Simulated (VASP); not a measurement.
# SiSnGe2 (P-4m2) in VASP: further runs

SiSnGe2 is run at these levels: PBEsol; tasks: relaxation of shape and atoms at fixed volume, single point.

Everything below comes from runs of VASP 6.6.1. Logs are shortened: lines on timing, memory, paths and dates and some standing lists are left out, and cuts for length are marked.

## (1) The cell of the first run

It takes space group P-4m2 (No. 115, tetragonal). Conventional cell: a = 4.078 Å, b = 4.078 Å, c = 5.814 Å, α = 90.00°, β = 90.00°, γ = 90.00°. Within 3.2 Å of Si (site symmetry -4m2) lie 4 Ge at 2.42 Å. Sn (site symmetry -4m2) has 4 Ge at 2.59 Å within 3.4 Å. Ge (site symmetry 2mm) has 2 Si at 2.42 Å and 2 Sn at 2.59 Å within 3.2 Å.

## (2) Relaxation of shape and atoms at fixed volume, PBEsol (24.17 Å³/atom)

Input file INCAR:

```
PREC     = Accurate       # precision mode
ENCUT    = 600            # plane-wave cutoff, eV
EDIFF    = 1E-7           # SCF threshold, eV
ISMEAR   = -1             # smearing method
SIGMA    = 0.15           # smearing width, eV
LREAL    = False          # projectors in reciprocal space
LASPH    = True           # aspherical terms in the spheres
NELM     = 60             # most SCF steps
ALGO     = Normal         # electronic algorithm
ISIF     = 4              # what is computed and relaxed
LWAVE    = False          # write WAVECAR
LCHARG   = False          # write CHGCAR
GGA      = PS             # functional
IBRION   = 2              # ionic algorithm
NSW      = 80             # ionic steps
EDIFFG   = -0.001         # ionic threshold
```

Input file KPOINTS:

```
Automatic mesh
0
Gamma
  10 10 8
```

Input file POSCAR:

```
SiSnGe2
1.0
    4.0775713120      0.0000000000      0.0000000000
    0.0000000000      4.0775713120      0.0000000000
    0.0000000000      0.0000000000      5.8144938381
Si Sn Ge
1 1 2
Direct
    0.0000000000      0.0000000000      0.0000000000
    0.5000000000      0.5000000000      0.5000000000
    0.5000000000      0.0000000000      0.7747010120
    0.0000000000      0.5000000000      0.2252989880
```

Potentials or basis: VASP PAW PBE potentials, release 64 (Si, Sn_d, Ge_d).

Command:

```bash
cat potpaw_PBE.64/Si/POTCAR potpaw_PBE.64/Sn_d/POTCAR potpaw_PBE.64/Ge_d/POTCAR > POTCAR
mpirun -np 1 vasp_std > vasp.out
```

OUTCAR:

```text
PREC = Accurate
   ENCUT = 600
   EDIFF = 1E-7
   ISMEAR = -1
   LREAL = False
   LASPH = True
   NELM = 60
   ISIF = 4
   GGA = PS
   IBRION = 2
   NSW = 80
   EDIFFG = -0.001

 ion  position               nearest neighbor table
   1  0.000  0.000  0.000-   3 2.42   4 2.42   4 2.42   3 2.42
   2  0.500  0.500  0.500-   3 2.59   4 2.59   3 2.59   4 2.59
   3  0.500  0.000  0.775-   1 2.42   1 2.42   2 2.59   2 2.59
   4  0.000  0.500  0.225-   1 2.42   1 2.42   2 2.59   2 2.59

  LATTYP: Found a simple tetragonal cell.
 ALAT       =     4.0775713120
 C/A-ratio  =     1.4259698711

  Lattice vectors:

 A1 = (   4.0775713120,   0.0000000000,   0.0000000000)
 A2 = (   0.0000000000,   4.0775713120,   0.0000000000)
 A3 = (   0.0000000000,   0.0000000000,   5.8144938381)

Analysis of symmetry for initial positions (statically):
=====================================================================
 Subroutine PRICEL returns:
 Original cell was already a primitive cell.

 Routine SETGRP: Setting up the symmetry group for a
 simple tetragonal supercell.

 Subroutine GETGRP returns: Found  8 space group operations
 (whereof  8 operations were pure point group operations)
 out of a pool of 16 trial point group operations.

The static configuration has the point symmetry D_2d.

Analysis of symmetry for dynamics (positions and initial velocities):
=====================================================================
 Subroutine PRICEL returns:
 Original cell was already a primitive cell.

 Routine SETGRP: Setting up the symmetry group for a
 simple tetragonal supercell.

 Subroutine GETGRP returns: Found  8 space group operations
 (whereof  8 operations were pure point group operations)
 out of a pool of 16 trial point group operations.

The dynamic configuration has the point symmetry D_2d.

 Subroutine INISYM returns: Found  8 space group operations
 (whereof  8 operations are pure point group operations),
 and found     1 'primitive' translations

----------------------------------------------------------------------------------------

                                     Primitive cell

  volume of cell :      96.6752

  direct lattice vectors                    reciprocal lattice vectors
     4.077571312  0.000000000  0.000000000     0.245244025  0.000000000  0.000000000
     0.000000000  4.077571312  0.000000000     0.000000000  0.245244025  0.000000000
     0.000000000  0.000000000  5.814493838     0.000000000  0.000000000  0.171984016

  length of vectors
     4.077571312  4.077571312  5.814493838     0.245244025  0.245244025  0.171984016

  position of ions in fractional coordinates (direct lattice)
     0.000000000  0.000000000  0.000000000
     0.500000000  0.500000000  0.500000000
     0.500000000  0.000000000  0.774701012
     0.000000000  0.500000000  0.225298988

  ion indices of the primitive-cell ions
   primitive index   ion index
                 1           1
                 2           2
                 3           3
                 4           4

----------------------------------------------------------------------------------------

 KPOINTS: Automatic mesh

Automatic generation of k-mesh.
 Grid dimensions read from file:
 generate k-points for:   10   10    8

 Generating k-lattice:

  Cartesian coordinates                     Fractional coordinates (reciprocal lattice)
     0.024524402  0.000000000  0.000000000     0.100000000  0.000000000  0.000000000
     0.000000000  0.024524402  0.000000000     0.000000000  0.100000000  0.000000000
     0.000000000  0.000000000  0.021498002     0.000000000  0.000000000  0.125000000

  Length of vectors
     0.024524402  0.024524402  0.021498002

  Shift w.r.t. Gamma in fractional coordinates (k-lattice)
     0.000000000  0.000000000  0.000000000

 Subroutine IBZKPT returns following result:
 ===========================================

 Found    105 irreducible k-points:

 Following reciprocal coordinates:
            Coordinates               Weight
  0.000000  0.000000  0.000000      1.000000
  0.100000  0.000000  0.000000      4.000000
  0.200000  0.000000  0.000000      4.000000
  0.300000  0.000000  0.000000      4.000000
  0.400000  0.000000  0.000000      4.000000
  0.500000  0.000000  0.000000      2.000000
[... 16 lines left out ...]
  0.100000  0.000000  0.125000      8.000000
  0.200000  0.000000  0.125000      8.000000
 [... further k-points ...]
   k-points           NKPTS =    105   k-points in BZ     NKDIM =    105   number of bands    NBANDS=     27
   number of dos      NEDOS =    301   number of ions     NIONS =      4
   total plane-waves  NPLWV =  62208
   dimension x,y,z NGX =    36 NGY =   36 NGZ =   48
   dimension x,y,z NGXF=    72 NGYF=   72 NGZF=   96
   ions per type =               1   1   2
   NGX,Y,Z   is equivalent  to a cutoff of  14.68, 14.68, 13.72 a.u.
   NGXF,Y,Z  is equivalent  to a cutoff of  29.35, 29.35, 27.45 a.u.
 SYSTEM =  unknown system
   PREC   = accura    normal or accurate (medium, high low for compatibility)
   ISTART =      0    job   : 0-new  1-cont  2-samecut
   ICHARG =      2    charge: 1-file 2-atom 10-const
   ISPIN  =      1    spin polarized calculation?
   LNONCOLLINEAR =      F non collinear calculations
   LSORBIT =      F    spin-orbit coupling
   LASPH  =      T    aspherical Exc in radial PAW
   ENCUT  =  600.0 eV  44.10 Ry    6.64 a.u.   8.14  8.14 11.61*2*pi/ulx,y,z
   NELM   =     60;   NELMIN=  2; NELMDL= -5     # of ELM steps
   EDIFF  = 0.1E-06   stopping-criterion for ELM
   LREAL  =      F    real-space projection
   EDIFFG = -.1E-02   stopping-criterion for IOM
   NSW    =     80    number of steps for IOM
   IBRION =      2    ionic relax: 0-MD 1-quasi-New 2-CG
   NFREE  =      1    steps in history (QN), initial steepest desc. (CG)
   ISIF   =      4    stress and relaxation
   ISYM   =      2    0-nonsym 1-usesym 2-fastsym
   POTIM  = 0.5000    time-step for ionic-motion
   TEBEG  =    0.0;   TEEND  =   0.0 temperature during run
   PSTRESS=    0.0 pullay stress
   NELECT =      46.0000    total number of electrons
   NUPDOWN=      -1.0000    fix difference up-down
   EMIN   =  10.00;   EMAX   =-10.00  energy-range for DOS
   EFERMI =   0.00;   METHOD = LEGACY
   ISMEAR =    -1;   SIGMA  =   0.15  broadening in eV -4-tet -1-fermi 0-gaus
   EFERMI_NEDOS =   21; number of points for ismear=-14 and -15
   IALGO  =     38    algorithm
   IMIX   =      4    mixing-type and parameters
     AMIX     =   0.40;   BMIX     =  1.00
     AMIX_MAG =   1.60;   BMIX_MAG =  1.00
  volume/ion in A,a.u.               =      24.17       163.10
  Fermi-wavevector in a.u.,A,eV,Ry     =   1.278073  2.415208 22.224727  1.633471
  Thomas-Fermi vector in A             =   2.410637
   LORBIT       =      0    0 simple, 1 ext, 2 COOP (PROOUT), +10 PAW based schemes
   GGA     = PS    functional components
   LHFCALC =     F    Hartree Fock is set to
   AEXX    =    0.0000 exact exchange contribution
   IVDW    =     0    specifies the selected vdW correction
   LEPSILON=     F    determine dielectric tensor
   LRPA    =     F    only Hartree local field effects (RPA)
 conjugate gradient relaxation of ions
 non-spin polarized calculation
  energy-cutoff  :      600.00
  volume of cell :       96.68
 maximum number of plane-waves:      3260
 NGX is ok and might be reduce to    36
   NGX = 17   NGY = 17   NGZ = 23

--------------------------------------- Ionic step        1  -------------------------------------------

 number of electron      46.0000001 magnetization

 Free energy of the ion-electron system (eV)
  ---------------------------------------------------
  ext. energy  EPLUGINS =         0.00000000
  ---------------------------------------------------
  free energy    TOTEN  =       -19.58990452 eV

  energy without entropy =      -19.56783846  energy(sigma->0) =      -19.57887149

------------------------ aborting loop because EDIFF is reached ----------------------------------------

  FORCE on cell =-STRESS in cart. coord.  units (eV):
  Direction    XX          YY          ZZ          XY          YZ          ZX
  --------------------------------------------------------------------------------------
  -------------------------------------------------------------------------------------
  Total        0.7948422      0.7948422      0.7975075      0.0000000     -0.0000000      0.0000000
  in kB       13.1727497     13.1727497     13.2169215      0.0000000     -0.0000000      0.0000000
  external PRESSURE =      13.1874736 kB  Pullay stress =       0.0000000 kB

 VOLUME and BASIS-vectors are now :
 -----------------------------------------------------------------------------
  energy-cutoff  :      600.00
  volume of cell :       96.68
      direct lattice vectors                 reciprocal lattice vectors
     4.077571312  0.000000000  0.000000000     0.245244025  0.000000000  0.000000000
     0.000000000  4.077571312  0.000000000     0.000000000  0.245244025  0.000000000
     0.000000000  0.000000000  5.814493838     0.000000000  0.000000000  0.171984016
[... 39 lines left out ...]
 POSITION                                       TOTAL-FORCE (eV/Angst)
 -----------------------------------------------------------------------------------
      4.07753      0.00000      0.00000        -0.000000      0.000000      0.000000
      2.03876      2.03876      2.90731         0.000000      0.000000      0.000000
      2.03876     -0.00000      4.50563        -0.000000     -0.000000      0.008112
      4.07753      2.03876      1.30899        -0.000000      0.000000     -0.008112
 -----------------------------------------------------------------------------------
    total drift:                                0.000000      0.000000     -0.000000

  FREE ENERGIE OF THE ION-ELECTRON SYSTEM (eV)
  ---------------------------------------------------
  free  energy   TOTEN  =       -19.5899352098 eV

  energy  without entropy=      -19.5677744311  energy(sigma->0) =      -19.57885482

--------------------------------------- Ionic step        3  -------------------------------------------

 number of electron      46.0000001 magnetization

 Free energy of the ion-electron system (eV)
  ---------------------------------------------------
  ext. energy  EPLUGINS =         0.00000000
  ---------------------------------------------------
  free energy    TOTEN  =       -19.58994046 eV

  energy without entropy =      -19.56772127  energy(sigma->0) =      -19.57883086

 E-fermi :   5.6852     XC(G=0):  -9.8107

 val. band max:        5.6412551863   @ k =   0.1000   0.0000   0.0000
 cond. band min:       5.6906901560   @ k =   0.0000   0.0000   0.0000
 fundamental gap:      0.0494349697
 Fermi energy:         5.6851621365

 k-point     1 :       0.0000    0.0000    0.0000
  band No.  band energies     occupation
      1     -18.9327      2.00000
      2     -18.9327      2.00000
      3     -18.9254      2.00000
      4     -18.9180      2.00000
      5     -18.9085      2.00000
      6     -18.9085      2.00000
[... 19 lines left out ...]
     26       6.6543      0.00312
     27       8.0317      0.00000
[... 667 lines left out ...]
      5     -18.9093      2.00000
      6     -18.9088      2.00000
[... 19 lines left out ...]
     26       8.2747      0.00000
     27       8.5703      0.00000

 [... further k-points ...]
[... 5 lines left out ...]
  --------------------------------------------------------------------------------------
  -------------------------------------------------------------------------------------
  Total        0.7895087      0.7895087      0.7897813      0.0000000     -0.0000000      0.0000000
  in kB       13.0843594     13.0843594     13.0888767      0.0000000     -0.0000000      0.0000000
  external PRESSURE =      13.0858652 kB  Pullay stress =       0.0000000 kB

 VOLUME and BASIS-vectors are now :
 -----------------------------------------------------------------------------
  energy-cutoff  :      600.00
  volume of cell :       96.68
      direct lattice vectors                 reciprocal lattice vectors
     4.077501155  0.000000000  0.000000000     0.245248244  0.000000000  0.000000000
     0.000000000  4.077501155  0.000000000     0.000000000  0.245248244  0.000000000
     0.000000000 -0.000000000  5.814693927     0.000000000 -0.000000000  0.171978098

 POSITION                                       TOTAL-FORCE (eV/Angst)
 -----------------------------------------------------------------------------------
      0.00000      0.00000      0.00000        -0.000000      0.000000     -0.000000
      2.03875      2.03875      2.90735        -0.000000      0.000000     -0.000000
      2.03875     -0.00000      4.50632         0.000000      0.000000     -0.000041
      0.00000      2.03875      1.30838        -0.000000     -0.000000      0.000041
 -----------------------------------------------------------------------------------
    total drift:                                0.000000      0.000000     -0.000000

  FREE ENERGIE OF THE ION-ELECTRON SYSTEM (eV)
  ---------------------------------------------------
  free  energy   TOTEN  =       -19.5899404632 eV

  energy  without entropy=      -19.5677212668  energy(sigma->0) =      -19.57883086

 reached required accuracy - stopping structural energy minimisation
```

Run time: 6.6 min. Hardware: 1 thread of Intel Xeon Platinum 8488C (Sapphire Rapids), shared host; peak memory 0.49 GiB.

What came out:

```yaml
Free_energy: -19.5899 eV
Energy_gained_by_relaxing: 0.0 meV/atom
Ionic_steps: 3
Pressure_after_relaxing: 1.3 GPa
```

Final structure:
```cif
data_structure
_symmetry_space_group_name_H-M 'P 1'
_symmetry_Int_Tables_number 1
_cell_length_a 4.0775
_cell_length_b 4.0775
_cell_length_c 5.8147
_cell_angle_alpha 90.000
_cell_angle_beta 90.000
_cell_angle_gamma 90.000
_cell_volume 96.68
loop_
_atom_site_label
_atom_site_type_symbol
_atom_site_fract_x
_atom_site_fract_y
_atom_site_fract_z
_atom_site_occupancy
Si1 Si 0.00000 0.00000 0.00000 1
Sn1 Sn 0.50000 0.50000 0.50000 1
Ge1 Ge 0.50000 0.00000 0.77499 1
Ge2 Ge 0.00000 0.50000 0.22501 1
```

Levels at points of the mesh, in eV from the Fermi level:
| k point | band 20 | band 21 | band 22 | band 23 | band 24 | band 25 | band 26 | band 27 |
| --- | --- | --- | --- | --- | --- | --- | --- | --- |
| (0.00, 0.00, 0.00) | -3.17 | -0.42 | 0.01 | 0.01 | 0.11 | 0.44 | 0.97 | 2.35 |
| (0.50, 0.00, 0.00) | -4.00 | -3.70 | -2.10 | -1.00 | 1.17 | 2.57 | 4.16 | 4.22 |
| (0.50, 0.50, 0.00) | -3.32 | -3.06 | -3.06 | -2.78 | 0.25 | 0.35 | 0.35 | 1.15 |
| (0.00, 0.00, 0.50) | -2.61 | -2.61 | -1.51 | -1.51 | 0.43 | 0.98 | 2.30 | 3.15 |
| (0.50, 0.00, 0.50) | -2.05 | -1.51 | -1.42 | -0.83 | 0.05 | 0.37 | 2.86 | 3.30 |
| (0.50, 0.50, 0.50) | -3.95 | -3.88 | -3.88 | -3.87 | 3.86 | 3.86 | 4.04 | 4.04 |

Caveat: the PAW data sets were made with another functional, which shifts forces and pressure a little; spin-orbit coupling is left out, which moves the levels of the heavy elements.

[end of part 1 of 2]
